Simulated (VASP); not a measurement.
# InAs in VASP: further runs

InAs is run at these levels: PBE+D3(BJ); tasks: single point.

Everything below comes from runs of VASP 6.6.1. Logs are shortened: lines on timing, memory, paths and dates and some standing lists are left out, and cuts for length are marked.

### 1 The cell of the first run

The cell holds a slab with vacuum, 2 atoms: a = 4.174 Å, b = 4.174 Å, c = 28.000 Å, α = 90.00°, β = 90.00°, γ = 120.00°.

### 2 Single point, PBE+D3(BJ)

INCAR

```
SYSTEM = InAs
PREC = Accurate
ENCUT = 400
EDIFF = 1E-6
ISMEAR = 0
SIGMA = 0.01
LREAL = .FALSE.
LASPH = .TRUE.
NELM = 120
ALGO = Normal
ISIF = 2
LWAVE = .FALSE.
LCHARG = .FALSE.
LDIPOL = .TRUE.
IDIPOL = 3
DIPOL = 0.5 0.5 0.500
GGA = PE
IVDW = 12
NBANDS = 16
GGA_COMPAT = .FALSE.
NELMDL = -8
```

KPOINTS

```
Automatic mesh
0
G
  9 9 1
  0 0 0
```

POSCAR

```
InAs
1.0
    4.1740000000      0.0000000000      0.0000000000
   -2.0870000000      3.6147900354      0.0000000000
    0.0000000000      0.0000000000     28.0000000000
In As
1 1
Direct
    0.3333333333      0.6666666667      0.5051250000
    0.6666666667      0.3333333333      0.4948750000
```

Potentials or basis: VASP PAW PBE potentials, release 64 (In_d, As).

Started as:

```
$ cat potpaw_PBE.64/In_d/POTCAR potpaw_PBE.64/As/POTCAR > POTCAR
$ mpirun -np 1 vasp_std > vasp.out
```

OUTCAR:

```text
SYSTEM = InAs
   PREC = Accurate
   ENCUT = 400
   EDIFF = 1E-6
   ISMEAR = 0
   LREAL = .FALSE.
   LASPH = .TRUE.
   NELM = 120
   ISIF = 2
   GGA = PE
   IVDW = 12
   NELMDL = -8
 IVDW          = 12

 ion  position               nearest neighbor table
   1  0.333  0.667  0.505-   2 2.43   2 2.43   2 2.43
   2  0.667  0.333  0.495-   1 2.43   1 2.43   1 2.43

  LATTYP: Found a hexagonal cell.
 ALAT       =     4.1740000000
 C/A-ratio  =     6.7081935793

  Lattice vectors:

 A1 = (   4.1740000000,   0.0000000000,   0.0000000000)
 A2 = (  -2.0870000000,   3.6147900354,   0.0000000000)
 A3 = (   0.0000000000,   0.0000000000,  28.0000000000)

Analysis of symmetry for initial positions (statically):
=====================================================================
 Subroutine PRICEL returns:
 Original cell was already a primitive cell.

 Routine SETGRP: Setting up the symmetry group for a
 hexagonal supercell.

 Subroutine GETGRP returns: Found  6 space group operations
 (whereof  6 operations were pure point group operations)
 out of a pool of 24 trial point group operations.

The static configuration has the point symmetry C_3v.

Analysis of symmetry for dynamics (positions and initial velocities):
=====================================================================
 Subroutine PRICEL returns:
 Original cell was already a primitive cell.

 Routine SETGRP: Setting up the symmetry group for a
 hexagonal supercell.

 Subroutine GETGRP returns: Found  6 space group operations
 (whereof  6 operations were pure point group operations)
 out of a pool of 24 trial point group operations.

The dynamic configuration has the point symmetry C_3v.

 Subroutine INISYM returns: Found  6 space group operations
 (whereof  6 operations are pure point group operations),
 and found     1 'primitive' translations

----------------------------------------------------------------------------------------

                                     Primitive cell

  volume of cell :     422.4677

  direct lattice vectors                    reciprocal lattice vectors
     4.174000000  0.000000000  0.000000000     0.239578342  0.138320620  0.000000000
    -2.087000000  3.614790035  0.000000000     0.000000000  0.276641241  0.000000000
     0.000000000  0.000000000 28.000000000     0.000000000  0.000000000  0.035714286

  length of vectors
     4.174000000  4.174000000 28.000000000     0.276641241  0.276641241  0.035714286

  position of ions in fractional coordinates (direct lattice)
     0.333333333  0.666666667  0.505125000
     0.666666667  0.333333333  0.494875000

  ion indices of the primitive-cell ions
   primitive index   ion index
                 1           1
                 2           2

----------------------------------------------------------------------------------------

 KPOINTS: Automatic mesh

Automatic generation of k-mesh.
 Grid dimensions read from file:
 generate k-points for:    9    9    1

 Generating k-lattice:

  Cartesian coordinates                     Fractional coordinates (reciprocal lattice)
     0.026619816  0.015368958  0.000000000     0.111111111  0.000000000  0.000000000
     0.000000000  0.030737916  0.000000000     0.000000000  0.111111111  0.000000000
     0.000000000  0.000000000  0.035714286     0.000000000  0.000000000  1.000000000

  Length of vectors
     0.030737916  0.030737916  0.035714286

  Shift w.r.t. Gamma in fractional coordinates (k-lattice)
     0.000000000  0.000000000  0.000000000

 Subroutine IBZKPT returns following result:
 ===========================================

 Found     12 irreducible k-points:

 Following reciprocal coordinates:
            Coordinates               Weight
  0.000000  0.000000  0.000000      1.000000
  0.111111  0.000000  0.000000      6.000000
  0.222222  0.000000  0.000000      6.000000
  0.333333  0.000000  0.000000      6.000000
  0.444444  0.000000  0.000000      6.000000
  0.111111  0.111111  0.000000      6.000000
  0.222222  0.111111  0.000000     12.000000
  0.333333  0.111111  0.000000     12.000000
  0.444444  0.111111  0.000000      6.000000
  0.222222  0.222222  0.000000      6.000000
  0.333333  0.222222  0.000000     12.000000
  0.333333  0.333333  0.000000      2.000000
   k-points           NKPTS =     12   k-points in BZ     NKDIM =     12   number of bands    NBANDS=     16
   number of dos      NEDOS =    301   number of ions     NIONS =      2
   total plane-waves  NPLWV = 150528
   dimension x,y,z NGX =    28 NGY =   28 NGZ =  192
   dimension x,y,z NGXF=    56 NGYF=   56 NGZF=  384
   ions per type =               1   1
   NGX,Y,Z   is equivalent  to a cutoff of  11.15, 11.15, 11.40 a.u.
   NGXF,Y,Z  is equivalent  to a cutoff of  22.30, 22.30, 22.80 a.u.
 SYSTEM =  InAs
   PREC   = accura    normal or accurate (medium, high low for compatibility)
   ISTART =      0    job   : 0-new  1-cont  2-samecut
   ICHARG =      2    charge: 1-file 2-atom 10-const
   ISPIN  =      1    spin polarized calculation?
   LNONCOLLINEAR =      F non collinear calculations
   LSORBIT =      F    spin-orbit coupling
   LASPH  =      T    aspherical Exc in radial PAW
   ENCUT  =  400.0 eV  29.40 Ry    5.42 a.u.   6.81  6.81 45.66*2*pi/ulx,y,z
   NELM   =    120;   NELMIN=  2; NELMDL= -8     # of ELM steps
   EDIFF  = 0.1E-05   stopping-criterion for ELM
   LREAL  =      F    real-space projection
   EDIFFG = 0.1E-04   stopping-criterion for IOM
   NSW    =      0    number of steps for IOM
   IBRION =     -1    ionic relax: 0-MD 1-quasi-New 2-CG
   NFREE  =      0    steps in history (QN), initial steepest desc. (CG)
   ISIF   =      2    stress and relaxation
   ISYM   =      2    0-nonsym 1-usesym 2-fastsym
   POTIM  = 0.5000    time-step for ionic-motion
   TEBEG  =    0.0;   TEEND  =   0.0 temperature during run
   PSTRESS=    0.0 pullay stress
   NELECT =      18.0000    total number of electrons
   NUPDOWN=      -1.0000    fix difference up-down
   EMIN   =  10.00;   EMAX   =-10.00  energy-range for DOS
   EFERMI =   0.00;   METHOD = LEGACY
   ISMEAR =     0;   SIGMA  =   0.01  broadening in eV -4-tet -1-fermi 0-gaus
   EFERMI_NEDOS =   21; number of points for ismear=-14 and -15
   IALGO  =     38    algorithm
   IMIX   =      4    mixing-type and parameters
     AMIX     =   0.40;   BMIX     =  1.00
     AMIX_MAG =   1.60;   BMIX_MAG =  1.00
  volume/ion in A,a.u.               =     211.23      1425.48
  Fermi-wavevector in a.u.,A,eV,Ry     =   0.571787  1.080521  4.448298  0.326941
  Thomas-Fermi vector in A             =   1.612394
   LORBIT       =      0    0 simple, 1 ext, 2 COOP (PROOUT), +10 PAW based schemes
   GGA     = PE    functional components
   LHFCALC =     F    Hartree Fock is set to
   AEXX    =    0.0000 exact exchange contribution
   IVDW    =    12    specifies the selected vdW correction
   LEPSILON=     F    determine dielectric tensor
   LRPA    =     F    only Hartree local field effects (RPA)
 non-spin polarized calculation
 Gauss-broadening in eV      SIGMA  =   0.01
  energy-cutoff  :      400.00
  volume of cell :      422.47
 maximum number of plane-waves:      7713
 NGX is ok and might be reduce to    28
   NGX = 13   NGY = 13   NGZ = 91

 dipolmoment           0.000000      0.000000      0.000002 electrons x Angstroem

 number of electron      17.9999996 magnetization

 dipolmoment           0.000000      0.000000     -0.039684 electrons x Angstroem

 Free energy of the ion-electron system (eV)
  ---------------------------------------------------
  ext. energy  EPLUGINS =         0.00000000
  ---------------------------------------------------
  free energy    TOTEN  =        -6.56432318 eV

  energy without entropy =       -6.56432318  energy(sigma->0) =       -6.56432318

 E-fermi :  -3.6853     XC(G=0):  -1.5944

 val. band max:       -3.7963770674   @ k =   0.3333   0.3333   0.0000
 cond. band min:      -3.0241016078   @ k =   0.0000   0.0000   0.0000
 fundamental gap:      0.7722754596
 Fermi energy:        -3.6853336111

 k-point     1 :       0.0000    0.0000    0.0000
  band No.  band energies     occupation
      1     -18.3993      2.00000
      2     -18.2452      2.00000
      3     -18.2452      2.00000
      4     -18.0530      2.00000
      5     -18.0530      2.00000
      6     -14.8609      2.00000
[... 8 lines left out ...]
     15       1.2293      0.00000
     16       1.6246      0.00000

 k-point     2 :       0.1111    0.0000    0.0000
  band No.  band energies     occupation
      1     -18.4002      2.00000
      2     -18.2371      2.00000
      3     -18.2330      2.00000
      4     -18.0571      2.00000
      5     -18.0533      2.00000
      6     -14.7567      2.00000
[... 8 lines left out ...]
     15       1.7017      0.00000
     16       1.7198      0.00000

 k-point     3 :       0.2222    0.0000    0.0000
  band No.  band energies     occupation
      1     -18.4088      2.00000
      2     -18.2117      2.00000
      3     -18.2022      2.00000
      4     -18.0673      2.00000
      5     -18.0539      2.00000
      6     -14.4545      2.00000
[... 8 lines left out ...]
     15       1.9896      0.00000
     16       2.3534      0.00000

 k-point     4 :       0.3333    0.0000    0.0000
  band No.  band energies     occupation
      1     -18.4250      2.00000
      2     -18.1787      2.00000
      3     -18.1676      2.00000
      4     -18.0782      2.00000
      5     -18.0536      2.00000
      6     -14.0110      2.00000
[... 8 lines left out ...]
     15       2.9916      0.00000
     16       3.0626      0.00000

 k-point     5 :       0.4444    0.0000    0.0000
  band No.  band energies     occupation
      1     -18.4374      2.00000
      2     -18.1571      2.00000
      3     -18.1459      2.00000
      4     -18.0844      2.00000
      5     -18.0522      2.00000
      6     -13.6159      2.00000
[... 8 lines left out ...]
     15       3.4867      0.00000
     16       3.8517      0.00000

 k-point     6 :       0.1111    0.1111    0.0000
  band No.  band energies     occupation
      1     -18.4042      2.00000
      2     -18.2265      2.00000
      3     -18.2063      2.00000
      4     -18.0640      2.00000
      5     -18.0541      2.00000
      6     -14.5527      2.00000
[... 8 lines left out ...]
     15       1.7621      0.00000
     16       2.2040      0.00000

 k-point     7 :       0.2222    0.1111    0.0000
  band No.  band energies     occupation
      1     -18.4141      2.00000
      2     -18.2038      2.00000
      3     -18.1702      2.00000
      4     -18.0738      2.00000
      5     -18.0549      2.00000
      6     -14.1733      2.00000
[... 8 lines left out ...]
     15       2.2120      0.00000
     16       2.7316      0.00000

 k-point     8 :       0.3333    0.1111    0.0000
  band No.  band energies     occupation
      1     -18.4260      2.00000
      2     -18.1755      2.00000
      3     -18.1462      2.00000
      4     -18.0817      2.00000
      5     -18.0548      2.00000
      6     -13.7275      2.00000
[... 8 lines left out ...]
     15       3.2873      0.00000
     16       3.4727      0.00000

 k-point     9 :       0.4444    0.1111    0.0000
  band No.  band energies     occupation
      1     -18.4313      2.00000
      2     -18.1613      2.00000
      3     -18.1401      2.00000
      4     -18.0844      2.00000
      5     -18.0546      2.00000
      6     -13.4988      2.00000
[... 8 lines left out ...]
     15       3.8957      0.00000
     16       4.0295      0.00000

 k-point    10 :       0.2222    0.2222    0.0000
  band No.  band energies     occupation
      1     -18.4157      2.00000
      2     -18.1900      2.00000
      3     -18.1452      2.00000
      4     -18.0795      2.00000
      5     -18.0573      2.00000
      6     -13.7727      2.00000
[... 8 lines left out ...]
     15       2.8230      0.00000
     16       3.0858      0.00000

 k-point    11 :       0.3333    0.2222    0.0000
  band No.  band energies     occupation
      1     -18.4163      2.00000
      2     -18.1718      2.00000
      3     -18.1396      2.00000
      4     -18.0820      2.00000
      5     -18.0601      2.00000
      6     -13.4323      2.00000
[... 8 lines left out ...]
     15       3.7199      0.00000
     16       3.9101      0.00000

 k-point    12 :       0.3333    0.3333    0.0000
  band No.  band energies     occupation
      1     -18.4101      2.00000
      2     -18.1671      2.00000
      3     -18.1424      2.00000
      4     -18.0806      2.00000
      5     -18.0643      2.00000
      6     -13.2999      2.00000
[... 8 lines left out ...]
     15       4.0186      0.00000
     16       4.1035      0.00000

------------------------ aborting loop because EDIFF is reached ----------------------------------------

 vacuum level on the upper side and lower side of the slab       (xc-potential included)        -0.239         0.227

 Edisp (eV)   -0.29336

 E8    (eV) :    -0.1449

  FORCE on cell =-STRESS in cart. coord.  units (eV):
  Direction    XX          YY          ZZ          XY          YZ          ZX
  --------------------------------------------------------------------------------------
  -------------------------------------------------------------------------------------
  Total       4.65274     4.65274     0.14374     0.00000     0.00000     0.00000
  in kB      17.64517    17.64517     0.54513     0.00000     0.00000     0.00000
  external pressure =       11.95 kB  Pullay stress =        0.00 kB

 VOLUME and BASIS-vectors are now :
 -----------------------------------------------------------------------------
  energy-cutoff  :      400.00
  volume of cell :      422.47
      direct lattice vectors                 reciprocal lattice vectors
     4.174000000  0.000000000  0.000000000     0.239578342  0.138320620  0.000000000
    -2.087000000  3.614790035  0.000000000     0.000000000  0.276641241  0.000000000
     0.000000000  0.000000000 28.000000000     0.000000000  0.000000000  0.035714286

 POSITION                                       TOTAL-FORCE (eV/Angst)
 -----------------------------------------------------------------------------------
     -0.00000      2.40986     14.14350        -0.000000      0.000000      0.572633
      2.08700      1.20493     13.85650         0.000000     -0.000000     -0.572633
 -----------------------------------------------------------------------------------
    total drift:                                0.000000     -0.000000     -0.000452

  FREE ENERGIE OF THE ION-ELECTRON SYSTEM (eV)
  ---------------------------------------------------
  free  energy   TOTEN  =        -6.8576847622 eV

  energy  without entropy=       -6.8576847622  energy(sigma->0) =       -6.85768476

 vacuum level on the upper side and lower side of the slab         0.951         1.428
```

Run time: 3.1 min. Hardware: 1 thread of Intel Xeon 8481C, shared host; peak memory 0.4 GiB.

Results:

```yaml
Free_energy: -6.8577 eV
Largest_force: 0.573 eV/Å
Band_gap_on_the_k_mesh: 0.77 eV (least direct gap 1.05 eV)
Dispersion_energy_per_atom: -0.147 eV
```

Forces in eV/Å, atoms in the order of the input:
```
In   0.000  0.000  0.573
As   0.000  0.000 -0.573
```

Caveat: semilocal functionals underestimate gaps, and a narrow one can read as zero; spin-orbit coupling is left out, which moves the levels of the heavy elements.

(Part 1 of 2 ends here.)
